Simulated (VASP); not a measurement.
Here is a VASP 6.6.1 calculation.

The input POSCAR:

```
TiNi
1.0
    2.9913410000      0.0385680000      0.0309960000
    0.0385680000      3.0249620000     -0.0252890000
    0.0309960000     -0.0252890000      3.0013630000
Ni Ti
1 1
Direct
    0.9889040000      0.0055560000      0.0193240000
    0.5148600000      0.4893110000      0.5024040000
```

The input INCAR.step1:

```
PREC = Accurate ; ENCUT = 660
ISMEAR = -1 ; SIGMA = 0.1
LREAL = False ; LASPH = True
NELM = 120 ; NBANDS = 18
GGA = PE ; ALGO = Normal
EDIFF = 1E-5 ; LWAVE = True
LCHARG = False ; GGA_COMPAT = False
```

File INCAR.step2:

```
PREC = Accurate ; ENCUT = 660
EDIFF = 1E-6 ; ISMEAR = -1
SIGMA = 0.1 ; LREAL = False
LASPH = True ; NELM = 120
ALGO = Normal ; ISIF = 2
LWAVE = False ; LCHARG = False
METAGGA = R2SCAN ; LMIXTAU = True
NBANDS = 18 ; ISTART = 1
GGA_COMPAT = False
```

The input KPOINTS:

```
regular mesh
0
Gamma
  5 5 5
```

Potentials or basis: VASP PAW PBE potentials, release 64 (Ni, Ti_sv).

Run with:

```bash
$ cat potpaw_PBE.64/Ni/POTCAR potpaw_PBE.64/Ti_sv/POTCAR > POTCAR
$ cp INCAR.step1 INCAR
$ mpirun -np 1 vasp_std > vasp.out
$ cp INCAR.step2 INCAR
$ mpirun -np 1 vasp_std > vasp.out
```

(1) Estimate the largest force.

(2) What does it give for the pressure?

(3) Predict the band gap on the k mesh.

Results:

(1) 0.423 eV/Å.

(2) -1.3 GPa.

(3) zero (bands 11 and 12 overlap by 1.37 eV).

Caveat: the k points lie up to 0.42 Å⁻¹ apart, too coarse for converged energies and pressures of a metal; the PAW data sets were made with another functional, which shifts forces and pressure a little.

Cost: the r2SCAN single point behind this (2 atoms in its input) took 2.5 min (wall time) on one MPI rank of Intel Xeon 8481C. The host was shared, so the time is rough.
